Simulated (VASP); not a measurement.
# Li3Pb (Fm-3m) in VASP: further runs

The runs below take Li3Pb through single point, relaxation of cell and atoms, with LDA.

All numbers are computed with VASP 6.6.1; they aren't measurements. Logs are shortened: lines on timing, memory, paths and dates and some standing lists are left out, and cuts for length are marked.

### 1 The cell of the first run

It takes space group Fm-3m (No. 225, cubic). Conventional cell: a = 6.503 Å, b = 6.503 Å, c = 6.503 Å, α = 90.00°, β = 90.00°, γ = 90.00°. Within 3.7 Å of Li (site symmetry m-3m) lie 8 Li at 2.82 Å and 6 Pb at 3.25 Å. Within 3.7 Å of Li (site symmetry -43m) lie 10 Li at 2.82 to 3.25 Å and 4 Pb at 2.82 Å. Within 3.7 Å of Pb (site symmetry m-3m) lie 14 Li at 2.82 to 3.25 Å.

### 2 Single point, LDA

The input, INCAR:

```
  ALGO = Normal
  EDIFF = 1E-6
  ENCUT = 750
  GGA_COMPAT = False
  ISIF = 2
  ISMEAR = 1
  LASPH = True
  LCHARG = True
  LELF = True
  LREAL = False
  LVHAR = True
  LWAVE = False
  NBANDS = 20
  NELM = 120
  PREC = Accurate
  SIGMA = 0.05
```

The input, KPOINTS:

```
k-points
0
Gamma
  5 5 5
```

The input, POSCAR:

```
Li3Pb
1.0
    0.0000000000      3.2513749437      3.2513749437
    3.2513749437      0.0000000000      3.2513749437
    3.2513749437      3.2513749437      0.0000000000
Li Pb
3 1
Direct
    0.5000000000      0.5000000000      0.5000000000
    0.2500000000      0.2500000000      0.2500000000
    0.7500000000      0.7500000000      0.7500000000
    0.0000000000      0.0000000000      0.0000000000
```

Potentials or basis: VASP PAW LDA potentials, release 64 (Li_sv, Pb_d).

Started as:

```sh
cat potpaw_LDA.64/Li_sv/POTCAR potpaw_LDA.64/Pb_d/POTCAR > POTCAR
mpirun -np 1 vasp_std > vasp.out
```

OUTCAR:

```text
EDIFF = 1E-6
   ENCUT = 750
   ISIF = 2
   ISMEAR = 1
   LASPH = True
   LREAL = False
   NELM = 120
   PREC = Accurate

 ion  position               nearest neighbor table
   1  0.500  0.500  0.500-   4 3.25   4 3.25   4 3.25   4 3.25   4 3.25   4 3.25
   2  0.250  0.250  0.250-   4 2.82   4 2.82   4 2.82   4 2.82
   3  0.750  0.750  0.750-   4 2.82   4 2.82   4 2.82   4 2.82
   4  0.000  0.000  0.000-   3 2.82   3 2.82   3 2.82   2 2.82   3 2.82   2 2.82   2 2.82   2 2.82
                             1 3.25   1 3.25   1 3.25   1 3.25   1 3.25   1 3.25

  LATTYP: Found a face centered cubic cell.
 ALAT       =     6.5027498874

  Lattice vectors:

 A1 = (   0.0000000000,   3.2513749437,   3.2513749437)
 A2 = (   3.2513749437,   0.0000000000,   3.2513749437)
 A3 = (   3.2513749437,   3.2513749437,   0.0000000000)

Analysis of symmetry for initial positions (statically):
=====================================================================
 Subroutine PRICEL returns:
 Original cell was already a primitive cell.

 Routine SETGRP: Setting up the symmetry group for a
 face centered cubic supercell.

 Subroutine GETGRP returns: Found 48 space group operations
 (whereof 48 operations were pure point group operations)
 out of a pool of 48 trial point group operations.

The static configuration has the point symmetry O_h .

Analysis of symmetry for dynamics (positions and initial velocities):
=====================================================================
 Subroutine PRICEL returns:
 Original cell was already a primitive cell.

 Routine SETGRP: Setting up the symmetry group for a
 face centered cubic supercell.

 Subroutine GETGRP returns: Found 48 space group operations
 (whereof 48 operations were pure point group operations)
 out of a pool of 48 trial point group operations.

The dynamic configuration has the point symmetry O_h .

 Subroutine INISYM returns: Found 48 space group operations
 (whereof 48 operations are pure point group operations),
 and found     1 'primitive' translations

----------------------------------------------------------------------------------------

                                     Primitive cell

  volume of cell :      68.7434

  direct lattice vectors                    reciprocal lattice vectors
     0.000000000  3.251374944  3.251374944    -0.153781095  0.153781095  0.153781095
     3.251374944  0.000000000  3.251374944     0.153781095 -0.153781095  0.153781095
     3.251374944  3.251374944  0.000000000     0.153781095  0.153781095 -0.153781095

  length of vectors
     4.598138542  4.598138542  4.598138542     0.266356670  0.266356670  0.266356670

  position of ions in fractional coordinates (direct lattice)
     0.500000000  0.500000000  0.500000000
     0.250000000  0.250000000  0.250000000
     0.750000000  0.750000000  0.750000000
     0.000000000  0.000000000  0.000000000

  ion indices of the primitive-cell ions
   primitive index   ion index
                 1           1
                 2           2
                 3           3
                 4           4

----------------------------------------------------------------------------------------

 KPOINTS: k-points

Automatic generation of k-mesh.
 Grid dimensions read from file:
 generate k-points for:    5    5    5

 Generating k-lattice:

  Cartesian coordinates                     Fractional coordinates (reciprocal lattice)
    -0.030756219  0.030756219  0.030756219     0.200000000  0.000000000  0.000000000
     0.030756219 -0.030756219  0.030756219     0.000000000  0.200000000  0.000000000
     0.030756219  0.030756219 -0.030756219     0.000000000  0.000000000  0.200000000

  Length of vectors
     0.053271334  0.053271334  0.053271334

  Shift w.r.t. Gamma in fractional coordinates (k-lattice)
     0.000000000  0.000000000  0.000000000

 Subroutine IBZKPT returns following result:
 ===========================================

 Found     10 irreducible k-points:

 Following reciprocal coordinates:
            Coordinates               Weight
  0.000000  0.000000  0.000000      1.000000
  0.200000  0.000000  0.000000      8.000000
  0.400000  0.000000  0.000000      8.000000
  0.200000  0.200000  0.000000      6.000000
  0.400000  0.200000  0.000000     24.000000
 -0.400000  0.200000  0.000000     24.000000
 -0.200000  0.200000  0.000000     12.000000
  0.400000  0.400000  0.000000      6.000000
 -0.400000  0.400000  0.000000     12.000000
 -0.400000  0.400000  0.200000     24.000000
   k-points           NKPTS =     10   k-points in BZ     NKDIM =     10   number of bands    NBANDS=     20
   number of dos      NEDOS =    301   number of ions     NIONS =      4
   total plane-waves  NPLWV =  74088
   dimension x,y,z NGX =    42 NGY =   42 NGZ =   42
   dimension x,y,z NGXF=    84 NGYF=   84 NGZF=   84
   ions per type =               3   1
   NGX,Y,Z   is equivalent  to a cutoff of  15.19, 15.19, 15.19 a.u.
   NGXF,Y,Z  is equivalent  to a cutoff of  30.37, 30.37, 30.37 a.u.
 SYSTEM =  unknown system
   PREC   = accura    normal or accurate (medium, high low for compatibility)
   ISTART =      0    job   : 0-new  1-cont  2-samecut
   ICHARG =      2    charge: 1-file 2-atom 10-const
   ISPIN  =      1    spin polarized calculation?
   LNONCOLLINEAR =      F non collinear calculations
   LSORBIT =      F    spin-orbit coupling
   LASPH  =      T    aspherical Exc in radial PAW
   ENCUT  =  750.0 eV  55.12 Ry    7.42 a.u.  10.27 10.27 10.27*2*pi/ulx,y,z
   NELM   =    120;   NELMIN=  2; NELMDL= -5     # of ELM steps
   EDIFF  = 0.1E-05   stopping-criterion for ELM
   LREAL  =      F    real-space projection
   EDIFFG = 0.1E-04   stopping-criterion for IOM
   NSW    =      0    number of steps for IOM
   IBRION =     -1    ionic relax: 0-MD 1-quasi-New 2-CG
   NFREE  =      0    steps in history (QN), initial steepest desc. (CG)
   ISIF   =      2    stress and relaxation
   ISYM   =      2    0-nonsym 1-usesym 2-fastsym
   POTIM  = 0.5000    time-step for ionic-motion
   TEBEG  =    0.0;   TEEND  =   0.0 temperature during run
   PSTRESS=    0.0 pullay stress
   NELECT =      23.0000    total number of electrons
   NUPDOWN=      -1.0000    fix difference up-down
   EMIN   =  10.00;   EMAX   =-10.00  energy-range for DOS
   EFERMI =   0.00;   METHOD = LEGACY
   ISMEAR =     1;   SIGMA  =   0.05  broadening in eV -4-tet -1-fermi 0-gaus
   EFERMI_NEDOS =   21; number of points for ismear=-14 and -15
   IALGO  =     38    algorithm
   IMIX   =      4    mixing-type and parameters
     AMIX     =   0.40;   BMIX     =  1.00
     AMIX_MAG =   1.60;   BMIX_MAG =  1.00
  volume/ion in A,a.u.               =      17.19       115.98
  Fermi-wavevector in a.u.,A,eV,Ry     =   1.136511  2.147695 17.574070  1.291658
  Thomas-Fermi vector in A             =   2.273216
   LORBIT       =      0    0 simple, 1 ext, 2 COOP (PROOUT), +10 PAW based schemes
   GGA     = CA    functional components
   LHFCALC =     F    Hartree Fock is set to
   AEXX    =    0.0000 exact exchange contribution
   IVDW    =     0    specifies the selected vdW correction
   LEPSILON=     F    determine dielectric tensor
   LRPA    =     F    only Hartree local field effects (RPA)
 non-spin polarized calculation
 Methfessel and Paxton  Order N= 1 SIGMA  =   0.05
  energy-cutoff  :      750.00
  volume of cell :       68.74
 maximum number of plane-waves:      3218
 NGX is ok and might be reduce to    42

 number of electron      22.9999994 magnetization

 Free energy of the ion-electron system (eV)
  ---------------------------------------------------
  ext. energy  EPLUGINS =         0.00000000
  ---------------------------------------------------
  free energy    TOTEN  =       -12.00328276 eV

  energy without entropy =      -12.00280945  energy(sigma->0) =      -12.00312499

 E-fermi :   3.8401     XC(G=0):  -9.2452

 val. band max:        3.8150642494   @ k =  -0.4000   0.2000   0.0000
 cond. band min:       3.8953968608   @ k =   0.2000   0.2000   0.0000
 fundamental gap:      0.0803326115
 Fermi energy:         3.8401117525

 k-point     1 :       0.0000    0.0000    0.0000
  band No.  band energies     occupation
      1     -41.4060      2.00000
      2     -40.9004      2.00000
      3     -40.8900      2.00000
      4     -12.2275      2.00000
      5     -12.2275      2.00000
      6     -12.2275      2.00000
[... 12 lines left out ...]
     19       9.1758      0.00000
     20      12.4603      0.00000

 k-point     2 :       0.2000    0.0000    0.0000
  band No.  band energies     occupation
      1     -41.4058      2.00000
      2     -40.8996      2.00000
      3     -40.8911      2.00000
      4     -12.2223      2.00000
      5     -12.2220      2.00000
      6     -12.2220      2.00000
[... 12 lines left out ...]
     19      10.5433      0.00000
     20      13.4827      0.00000

 k-point     3 :       0.4000    0.0000    0.0000
  band No.  band energies     occupation
      1     -41.4052      2.00000
      2     -40.8972      2.00000
      3     -40.8939      2.00000
      4     -12.2162      2.00000
      5     -12.2162      2.00000
      6     -12.2138      2.00000
[... 12 lines left out ...]
     19      13.3913      0.00000
     20      14.8683      0.00000

 k-point     4 :       0.2000    0.2000    0.0000
  band No.  band energies     occupation
      1     -41.4056      2.00000
      2     -40.8994      2.00000
      3     -40.8914      2.00000
      4     -12.2272      2.00000
      5     -12.2160      2.00000
      6     -12.2160      2.00000
[... 12 lines left out ...]
     19      10.5348      0.00000
     20      12.9002      0.00000

 k-point     5 :       0.4000    0.2000    0.0000
  band No.  band energies     occupation
      1     -41.4052      2.00000
      2     -40.8979      2.00000
      3     -40.8932      2.00000
      4     -12.2218      2.00000
      5     -12.2081      2.00000
      6     -12.2077      2.00000
[... 12 lines left out ...]
     19      13.3479      0.00000
     20      14.5651      0.00000

 k-point     6 :      -0.4000    0.2000    0.0000
  band No.  band energies     occupation
      1     -41.4050      2.00000
      2     -40.8960      2.00000
      3     -40.8953      2.00000
      4     -12.2156      2.00000
      5     -12.2078      2.00000
      6     -12.2077      2.00000
[... 12 lines left out ...]
     19      12.8053      0.00000
     20      15.3724      0.00000

 k-point     7 :      -0.2000    0.2000    0.0000
  band No.  band energies     occupation
      1     -41.4054      2.00000
      2     -40.8983      2.00000
      3     -40.8926      2.00000
      4     -12.2165      2.00000
      5     -12.2154      2.00000
      6     -12.2151      2.00000
[... 12 lines left out ...]
     19      13.0700      0.00000
     20      14.3904      0.00000

 k-point     8 :       0.4000    0.4000    0.0000
  band No.  band energies     occupation
      1     -41.4050      2.00000
      2     -40.8978      2.00000
      3     -40.8935      2.00000
      4     -12.2268      2.00000
      5     -12.1969      2.00000
      6     -12.1969      2.00000
[... 12 lines left out ...]
     19      14.2563      0.00000
     20      14.2569      0.00000

 k-point     9 :      -0.4000    0.4000    0.0000
  band No.  band energies     occupation
      1     -41.4049      2.00000
      2     -40.8968      2.00000
      3     -40.8945      2.00000
      4     -12.2216      2.00000
      5     -12.1971      2.00000
      6     -12.1966      2.00000
[... 12 lines left out ...]
     19      13.4757      0.00000
     20      15.0303      0.00000

 k-point    10 :      -0.4000    0.4000    0.2000
  band No.  band energies     occupation
      1     -41.4049      2.00000
      2     -40.8966      2.00000
      3     -40.8947      2.00000
      4     -12.2155      2.00000
      5     -12.2079      2.00000
      6     -12.1969      2.00000
[... 12 lines left out ...]
     19      13.2958      0.00000
     20      14.8310      0.00000

------------------------ aborting loop because EDIFF is reached ----------------------------------------

  FORCE on cell =-STRESS in cart. coord.  units (eV):
  Direction    XX          YY          ZZ          XY          YZ          ZX
  --------------------------------------------------------------------------------------
  -------------------------------------------------------------------------------------
  Total       -0.0625864     -0.0625864     -0.0625864      0.0000000      0.0000000      0.0000000
  in kB       -1.4586778     -1.4586778     -1.4586778      0.0000000      0.0000000      0.0000000
  external PRESSURE =      -1.4586778 kB  Pullay stress =       0.0000000 kB

 VOLUME and BASIS-vectors are now :
 -----------------------------------------------------------------------------
  energy-cutoff  :      750.00
  volume of cell :       68.74
      direct lattice vectors                 reciprocal lattice vectors
     0.000000000  3.251374944  3.251374944    -0.153781095  0.153781095  0.153781095
     3.251374944  0.000000000  3.251374944     0.153781095 -0.153781095  0.153781095
     3.251374944  3.251374944  0.000000000     0.153781095  0.153781095 -0.153781095

 POSITION                                       TOTAL-FORCE (eV/Angst)
 -----------------------------------------------------------------------------------
      3.25137      3.25137      3.25137         0.000000     -0.000000      0.000000
      1.62569      1.62569      1.62569         0.000000      0.000000      0.000000
      4.87706      4.87706      4.87706        -0.000000     -0.000000     -0.000000
      0.00000      0.00000      0.00000         0.000000     -0.000000      0.000000
 -----------------------------------------------------------------------------------
    total drift:                               -0.000000      0.000000      0.000000

  FREE ENERGIE OF THE ION-ELECTRON SYSTEM (eV)
  ---------------------------------------------------
  free  energy   TOTEN  =       -12.0032827576 eV

  energy  without entropy=      -12.0028094533  energy(sigma->0) =      -12.00312499
```

Run time: 50 s. Hardware: 1 thread of AMD EPYC 7R13, shared host; peak memory 0.21 GiB.

What came out:

```yaml
Free_energy: -12.0033 eV
Pressure: -0.1 GPa
Band_gap_on_the_k_mesh: zero (an odd number of electrons rules out a gap without spin polarisation)
```

Caveat: spin-orbit coupling is left out, which moves the levels of the heavy elements.

### 3 Relaxation of cell and atoms, LDA

This run uses another cell than the first one, of 18.69 Å³/atom.

The input, INCAR:

```
SYSTEM = Li3Pb
PREC = Accurate
ENCUT = 750
EDIFF = 1E-7
ISMEAR = 1
SIGMA = 0.05
LREAL = .FALSE.
LASPH = .TRUE.
NELM = 120
ALGO = Normal
ISIF = 3
LWAVE = .FALSE.
LCHARG = .FALSE.
IBRION = 2
NSW = 80
EDIFFG = -0.03
GGA_COMPAT = .FALSE.
NELMIN = 4
```

The input, KPOINTS:

```
regular mesh
0
G
  5 5 5
  0 0 0
```

The input, POSCAR:

```
Li3Pb
1.0
    0.0000000000      3.3435000000      3.3435000000
    3.3435000000      0.0000000000      3.3435000000
    3.3435000000      3.3435000000      0.0000000000
Li Pb
3 1
Direct
    0.5000000000      0.5000000000      0.5000000000
    0.2500000000      0.2500000000      0.2500000000
    0.7500000000      0.7500000000      0.7500000000
    0.0000000000      0.0000000000      0.0000000000
```

Potentials or basis: VASP PAW LDA potentials, release 64 (Li_sv, Pb_d).

Started as:

```sh
cat potpaw_LDA.64/Li_sv/POTCAR potpaw_LDA.64/Pb_d/POTCAR > POTCAR
mpirun -np 1 vasp_std > vasp.out
```

Wall time 88 s (1 thread of AMD EPYC 7R13, shared host); peak memory 0.22 GiB.

Results (log left out):

| Item | Value |
| --- | --- |
| Free energy | -12.0064 eV |
| Relaxed volume | 17.20 Å³/atom |
| Relaxed cell | a = 4.599 Å, b = 4.599 Å, c = 4.599 Å, α = 60.00°, β = 60.00°, γ = 60.00° |
| Space group after relaxing (to 0.1 Å) | Fm-3m (No. 225) |
| Energy gained by relaxing | 12.1 meV/atom |
| Ionic steps | 3 |
| Pressure after relaxing | -0.1 GPa |
| Band gap on the k mesh | zero (an odd number of electrons rules out a gap without spin polarisation) |

Step by step:
```tsv
step	energy change (eV)	largest force (eV/Å)	pressure (GPa)	volume (Å³)
1	0.0000	0.0000	-2.34	74.75
2	-0.0339	0.0000	-1.37	71.84
3	-0.0485	0.0000	-0.12	68.80
```

Final structure:
```yaml
crystal:
  lattice:
    - [0.00000, 3.25221, 3.25221]
    - [3.25221, 0.00000, 3.25221]
    - [3.25221, 3.25221, 0.00000]
  atoms:
    - { symbol: Li, position: [0.50000, 0.50000, 0.50000] }
    - { symbol: Li, position: [0.25000, 0.25000, 0.25000] }
    - { symbol: Li, position: [0.75000, 0.75000, 0.75000] }
    - { symbol: Pb, position: [0.00000, 0.00000, 0.00000] }
```

Levels at points of the mesh, in eV from the Fermi level:
| k point | band 9 | band 10 | band 11 | band 12 | band 13 | band 14 |
| --- | --- | --- | --- | --- | --- | --- |
| (0.00, 0.00, 0.00) | -8.89 | 1.56 | 1.56 | 1.56 | 3.15 | 3.81 |

Caveat: spin-orbit coupling is left out, which moves the levels of the heavy elements.

The gap in the log of VASP goes by the Fermi energy; the results here count the filled bands.